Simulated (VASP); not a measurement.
# K (Fm-3m) in VASP: a series of runs

The runs below take K through single point, relaxation of cell and atoms, with PBE.

Everything below comes from runs of VASP 6.6.1. Logs are shortened: lines on timing, memory, paths and dates and some standing lists are left out, and cuts for length are marked.

### Step 1. The cell of the first run

Symmetry: Fm-3m, No. 225, cubic system. Conventional cell: a = 10.029 Å, b = 10.029 Å, c = 10.029 Å, α = 90.00°, β = 90.00°, γ = 90.00°. Within 5.7 Å of K (site symmetry -43m) lie 10 K at 4.34 to 5.01 Å. Within 5.7 Å of K (site symmetry m-3m) lie 8 K at 4.34 Å.

### Step 2. Single point, PBE

The input, INCAR:

```
SYSTEM = K
ALGO = Fast ; EDIFF = 1E-7
ENCUT = 520 ; GGA = PE
ISIF = 2 ; ISMEAR = 0
LASPH = .TRUE. ; LCHARG = .FALSE.
LREAL = .FALSE. ; LWAVE = .FALSE.
NBANDS = 20 ; NELM = 80
PREC = Accurate ; SIGMA = 0.1
```

The input, KPOINTS:

```
k-points
0
G
  4 4 4
  0 0 0
```

The input, POSCAR:

```
K
1.0
    0.0000000000      5.0143525977      5.0143525977
    5.0143525977      0.0000000000      5.0143525977
    5.0143525977      5.0143525977      0.0000000000
K
3
Direct
    0.2500000000      0.2500000000      0.2500000000
    0.7500000000      0.7500000000      0.7500000000
    0.5000000000      0.5000000000      0.5000000000
```

Potentials or basis: VASP PAW PBE potentials, release 64 (K_sv).

Command:

```bash
cat potpaw_PBE.64/K_sv/POTCAR > POTCAR
mpirun -np 1 vasp_std > vasp.out
```

OUTCAR:

```text
SYSTEM = K
   EDIFF = 1E-7
   ENCUT = 520
   GGA = PE
   ISIF = 2
   ISMEAR = 0
   LASPH = .TRUE.
   LREAL = .FALSE.
   NELM = 80
   PREC = Accurate

 ion  position               nearest neighbor table
   1  0.250  0.250  0.250-
   2  0.750  0.750  0.750-
   3  0.500  0.500  0.500-

  LATTYP: Found a face centered cubic cell.
 ALAT       =    10.0287051954

  Lattice vectors:

 A1 = (   0.0000000000,   5.0143525977,   5.0143525977)
 A2 = (   5.0143525977,   0.0000000000,   5.0143525977)
 A3 = (   5.0143525977,   5.0143525977,   0.0000000000)

Analysis of symmetry for initial positions (statically):
=====================================================================
 Subroutine PRICEL returns:
 Original cell was already a primitive cell.

 Routine SETGRP: Setting up the symmetry group for a
 face centered cubic supercell.

 Subroutine GETGRP returns: Found 48 space group operations
 (whereof 48 operations were pure point group operations)
 out of a pool of 48 trial point group operations.

The static configuration has the point symmetry O_h .

Analysis of symmetry for dynamics (positions and initial velocities):
=====================================================================
 Subroutine PRICEL returns:
 Original cell was already a primitive cell.

 Routine SETGRP: Setting up the symmetry group for a
 face centered cubic supercell.

 Subroutine GETGRP returns: Found 48 space group operations
 (whereof 48 operations were pure point group operations)
 out of a pool of 48 trial point group operations.

The dynamic configuration has the point symmetry O_h .

 Subroutine INISYM returns: Found 48 space group operations
 (whereof 48 operations are pure point group operations),
 and found     1 'primitive' translations

----------------------------------------------------------------------------------------

                                     Primitive cell

  volume of cell :     252.1591

  direct lattice vectors                    reciprocal lattice vectors
     0.000000000  5.014352598  5.014352598    -0.099713770  0.099713770  0.099713770
     5.014352598  0.000000000  5.014352598     0.099713770 -0.099713770  0.099713770
     5.014352598  5.014352598  0.000000000     0.099713770  0.099713770 -0.099713770

  length of vectors
     7.091365450  7.091365450  7.091365450     0.172709315  0.172709315  0.172709315

  position of ions in fractional coordinates (direct lattice)
     0.250000000  0.250000000  0.250000000
     0.750000000  0.750000000  0.750000000
     0.500000000  0.500000000  0.500000000

  ion indices of the primitive-cell ions
   primitive index   ion index
                 1           1
                 2           2
                 3           3

----------------------------------------------------------------------------------------

 KPOINTS: k-points

Automatic generation of k-mesh.
 Grid dimensions read from file:
 generate k-points for:    4    4    4

 Generating k-lattice:

  Cartesian coordinates                     Fractional coordinates (reciprocal lattice)
    -0.024928442  0.024928442  0.024928442     0.250000000  0.000000000  0.000000000
     0.024928442 -0.024928442  0.024928442     0.000000000  0.250000000  0.000000000
     0.024928442  0.024928442 -0.024928442     0.000000000  0.000000000  0.250000000

  Length of vectors
     0.043177329  0.043177329  0.043177329

  Shift w.r.t. Gamma in fractional coordinates (k-lattice)
     0.000000000  0.000000000  0.000000000

 Subroutine IBZKPT returns following result:
 ===========================================

 Found      8 irreducible k-points:

 Following reciprocal coordinates:
            Coordinates               Weight
  0.000000  0.000000  0.000000      1.000000
  0.250000  0.000000  0.000000      8.000000
  0.500000  0.000000  0.000000      4.000000
  0.250000  0.250000  0.000000      6.000000
  0.500000  0.250000  0.000000     24.000000
 -0.250000  0.250000  0.000000     12.000000
  0.500000  0.500000  0.000000      3.000000
 -0.250000  0.500000  0.250000      6.000000
   k-points           NKPTS =      8   k-points in BZ     NKDIM =      8   number of bands    NBANDS=     20
   number of dos      NEDOS =    301   number of ions     NIONS =      3
   total plane-waves  NPLWV = 157464
   dimension x,y,z NGX =    54 NGY =   54 NGZ =   54
   dimension x,y,z NGXF=   108 NGYF=  108 NGZF=  108
   ions per type =               3
   NGX,Y,Z   is equivalent  to a cutoff of  12.66, 12.66, 12.66 a.u.
   NGXF,Y,Z  is equivalent  to a cutoff of  25.32, 25.32, 25.32 a.u.
 SYSTEM =  K
   PREC   = accura    normal or accurate (medium, high low for compatibility)
   ISTART =      0    job   : 0-new  1-cont  2-samecut
   ICHARG =      2    charge: 1-file 2-atom 10-const
   ISPIN  =      1    spin polarized calculation?
   LNONCOLLINEAR =      F non collinear calculations
   LSORBIT =      F    spin-orbit coupling
   LASPH  =      T    aspherical Exc in radial PAW
   ENCUT  =  520.0 eV  38.22 Ry    6.18 a.u.  13.19 13.19 13.19*2*pi/ulx,y,z
   NELM   =     80;   NELMIN=  2; NELMDL= -5     # of ELM steps
   EDIFF  = 0.1E-06   stopping-criterion for ELM
   LREAL  =      F    real-space projection
   EDIFFG = 0.1E-05   stopping-criterion for IOM
   NSW    =      0    number of steps for IOM
   IBRION =     -1    ionic relax: 0-MD 1-quasi-New 2-CG
   NFREE  =      0    steps in history (QN), initial steepest desc. (CG)
   ISIF   =      2    stress and relaxation
   ISYM   =      2    0-nonsym 1-usesym 2-fastsym
   POTIM  = 0.5000    time-step for ionic-motion
   TEBEG  =    0.0;   TEEND  =   0.0 temperature during run
   PSTRESS=    0.0 pullay stress
   NELECT =      27.0000    total number of electrons
   NUPDOWN=      -1.0000    fix difference up-down
   EMIN   =  10.00;   EMAX   =-10.00  energy-range for DOS
   EFERMI =   0.00;   METHOD = LEGACY
   ISMEAR =     0;   SIGMA  =   0.10  broadening in eV -4-tet -1-fermi 0-gaus
   EFERMI_NEDOS =   21; number of points for ismear=-14 and -15
   IALGO  =     68    algorithm
   IMIX   =      4    mixing-type and parameters
     AMIX     =   0.40;   BMIX     =  1.00
     AMIX_MAG =   1.60;   BMIX_MAG =  1.00
  volume/ion in A,a.u.               =      84.05       567.22
  Fermi-wavevector in a.u.,A,eV,Ry     =   0.777388  1.469050  8.222439  0.604332
  Thomas-Fermi vector in A             =   1.880065
   LORBIT       =      0    0 simple, 1 ext, 2 COOP (PROOUT), +10 PAW based schemes
   GGA     = PE    functional components
   LHFCALC =     F    Hartree Fock is set to
   AEXX    =    0.0000 exact exchange contribution
   IVDW    =     0    specifies the selected vdW correction
   LEPSILON=     F    determine dielectric tensor
   LRPA    =     F    only Hartree local field effects (RPA)
 non-spin polarized calculation
 RMM-DIIS sequential band-by-band and
 Gauss-broadening in eV      SIGMA  =   0.10
  energy-cutoff  :      520.00
  volume of cell :      252.16
 maximum number of plane-waves:      6855
 NGX is ok and might be reduce to    54
   NGX = 27   NGY = 27   NGZ = 27

 number of electron      26.9999997 magnetization

 Free energy of the ion-electron system (eV)
  ---------------------------------------------------
  ext. energy  EPLUGINS =         0.00000000
  ---------------------------------------------------
  free energy    TOTEN  =        -2.73280160 eV

  energy without entropy =       -2.70426689  energy(sigma->0) =       -2.71853424

 E-fermi :  -0.4374     XC(G=0):  -5.2880

 val. band max:       -0.4649091247   @ k =  -0.2500   0.5000   0.2500
 cond. band min:      -0.1045125743   @ k =  -0.2500   0.5000   0.2500
 fundamental gap:      0.3603965504
 Fermi energy:        -0.4373519886

 k-point     1 :       0.0000    0.0000    0.0000
  band No.  band energies     occupation
      1     -32.6861      2.00000
      2     -32.6840      2.00000
      3     -32.6449      2.00000
      4     -16.1764      2.00000
      5     -16.1764      2.00000
      6     -16.1764      2.00000
[... 12 lines left out ...]
     19       1.6595      0.00000
     20       1.7121      0.00000

 k-point     2 :       0.2500    0.0000    0.0000
  band No.  band energies     occupation
      1     -32.6856      2.00000
      2     -32.6842      2.00000
      3     -32.6451      2.00000
      4     -16.1834      2.00000
      5     -16.1829      2.00000
      6     -16.1829      2.00000
[... 12 lines left out ...]
     19       1.6601      0.00000
     20       2.0841      0.00000

 k-point     3 :       0.5000    0.0000    0.0000
  band No.  band energies     occupation
      1     -32.6849      2.00000
      2     -32.6847      2.00000
      3     -32.6454      2.00000
      4     -16.1866      2.00000
      5     -16.1866      2.00000
      6     -16.1794      2.00000
[... 12 lines left out ...]
     19       1.6672      0.00000
     20       2.2996      0.00000

 k-point     4 :       0.2500    0.2500    0.0000
  band No.  band energies     occupation
      1     -32.6855      2.00000
      2     -32.6842      2.00000
      3     -32.6452      2.00000
      4     -16.1903      2.00000
      5     -16.1903      2.00000
      6     -16.1760      2.00000
[... 12 lines left out ...]
     19       2.0188      0.00000
     20       2.4331      0.00000

 k-point     5 :       0.5000    0.2500    0.0000
  band No.  band energies     occupation
      1     -32.6849      2.00000
      2     -32.6845      2.00000
      3     -32.6455      2.00000
      4     -16.1931      2.00000
      5     -16.1915      2.00000
      6     -16.1774      2.00000
[... 12 lines left out ...]
     19       2.0261      0.00000
     20       2.6347      0.00000

 k-point     6 :      -0.2500    0.2500    0.0000
  band No.  band energies     occupation
      1     -32.6851      2.00000
      2     -32.6845      2.00000
      3     -32.6454      2.00000
      4     -16.1884      2.00000
      5     -16.1872      2.00000
      6     -16.1831      2.00000
[... 12 lines left out ...]
     19       1.9666      0.00000
     20       2.4164      0.00000

 k-point     7 :       0.5000    0.5000    0.0000
  band No.  band energies     occupation
      1     -32.6849      2.00000
      2     -32.6845      2.00000
      3     -32.6456      2.00000
      4     -16.1980      2.00000
      5     -16.1980      2.00000
      6     -16.1752      2.00000
[... 12 lines left out ...]
     19       2.6551      0.00000
     20       2.9247      0.00000

 k-point     8 :      -0.2500    0.5000    0.2500
  band No.  band energies     occupation
      1     -32.6847      2.00000
      2     -32.6847      2.00000
      3     -32.6456      2.00000
      4     -16.1986      2.00000
      5     -16.1814      2.00000
      6     -16.1814      2.00000
[... 12 lines left out ...]
     19       1.9712      0.00000
     20       2.0280      0.00000

------------------------ aborting loop because EDIFF is reached ----------------------------------------

  FORCE on cell =-STRESS in cart. coord.  units (eV):
  Direction    XX          YY          ZZ          XY          YZ          ZX
  --------------------------------------------------------------------------------------
  -------------------------------------------------------------------------------------
  Total        0.2435962      0.2435962      0.2435962      0.0000000     -0.0000000      0.0000000
  in kB        1.5477705      1.5477705      1.5477705      0.0000000     -0.0000000      0.0000000
  external PRESSURE =       1.5477705 kB  Pullay stress =       0.0000000 kB

 VOLUME and BASIS-vectors are now :
 -----------------------------------------------------------------------------
  energy-cutoff  :      520.00
  volume of cell :      252.16
      direct lattice vectors                 reciprocal lattice vectors
     0.000000000  5.014352598  5.014352598    -0.099713770  0.099713770  0.099713770
     5.014352598  0.000000000  5.014352598     0.099713770 -0.099713770  0.099713770
     5.014352598  5.014352598  0.000000000     0.099713770  0.099713770 -0.099713770

 POSITION                                       TOTAL-FORCE (eV/Angst)
 -----------------------------------------------------------------------------------
      2.50718      2.50718      2.50718        -0.000000     -0.000000     -0.000000
      7.52153      7.52153      7.52153         0.000000      0.000000      0.000000
      5.01435      5.01435      5.01435         0.000000     -0.000000     -0.000000
 -----------------------------------------------------------------------------------
    total drift:                                0.000000      0.000000      0.000000

  FREE ENERGIE OF THE ION-ELECTRON SYSTEM (eV)
  ---------------------------------------------------
  free  energy   TOTEN  =        -2.7328015980 eV

  energy  without entropy=       -2.7042668876  energy(sigma->0) =       -2.71853424
```

It took 99 s on 1 thread of Intel Xeon 6975P-C, shared host; peak memory 0.38 GiB.

Results:

```yaml
Free_energy: -2.7328 eV
Pressure: 0.2 GPa
```

Levels at points of the mesh, in eV from the Fermi level:
```csv
k point,band 11,band 12,band 13,band 14,band 15,band 16
"(0.00, 0.00, 0.00)",-15.68,-15.68,-1.93,1.90,1.90,1.90
"(0.50, 0.00, 0.00)",-15.67,-15.67,-0.87,-0.54,1.72,1.72
"(0.50, 0.50, 0.00)",-15.67,-15.67,-0.41,-0.28,0.88,0.99
```

### Step 3. Relaxation of cell and atoms, PBE

The input, INCAR:

```
SYSTEM = K
ALGO = Normal ; EDIFF = 1E-6
EDIFFG = -0.0325 ; ENCUT = 600
GGA = PE ; IBRION = 2
ISIF = 3 ; ISMEAR = 0
LASPH = .True. ; LCHARG = .False.
LREAL = .False. ; LWAVE = .False.
NELM = 60 ; NSW = 90
PREC = Accurate ; SIGMA = 0.1
```

The input, KPOINTS:

```
k-points
0
Gamma
  4 4 4
  0 0 0
```

POSCAR is that of step 2.

Potentials or basis: VASP PAW PBE potentials, release 64 (K_sv).

Command:

```bash
cat potpaw_PBE.64/K_sv/POTCAR > POTCAR
mpirun -np 1 vasp_std > vasp.out
```

Wall time 2.9 min (1 thread of Intel Xeon 6975P-C, shared host); peak memory 0.52 GiB.

It converged, with:

```yaml
Free_energy: -2.7400 eV
Relaxed_volume: 88.20 Å³/atom
Relaxed_cell: a = 7.206 Å, b = 7.206 Å, c = 7.206 Å, α = 60.00°, β = 60.00°, γ = 60.00°
Space_group_after_relaxing_to_0.05_Å: Fm-3m (No. 225)
Energy_gained_by_relaxing: 2.3 meV/atom
Ionic_steps: 3
Pressure_after_relaxing: 0.0 GPa
```

The path:
| step | energy change (eV) | largest force (eV/Å) | pressure (GPa) | volume (Å³) |
| --- | --- | --- | --- | --- |
| 1 | 0.0000 | 0.0000 | 0.16 | 252.16 |
| 2 | -0.0027 | 0.0000 | 0.12 | 255.23 |
| 3 | -0.0070 | 0.0000 | 0.02 | 264.59 |

Final structure:
```
K
1.0
     0.00000    5.09543    5.09543
     5.09543    0.00000    5.09543
     5.09543    5.09543    0.00000
K
3
Direct
  0.25000 0.25000 0.25000
  0.75000 0.75000 0.75000
  0.50000 0.50000 0.50000
```

Levels at points of the mesh, in eV from the Fermi level:
| k point | band 11 | band 12 | band 13 | band 14 | band 15 | band 16 |
| --- | --- | --- | --- | --- | --- | --- |
| (0.00, 0.00, 0.00) | -15.69 | -15.69 | -1.87 | 1.88 | 1.88 | 1.88 |
| (0.50, 0.00, 0.00) | -15.69 | -15.69 | -0.85 | -0.52 | 1.71 | 1.71 |
| (0.50, 0.50, 0.00) | -15.68 | -15.68 | -0.41 | -0.28 | 0.86 | 1.01 |
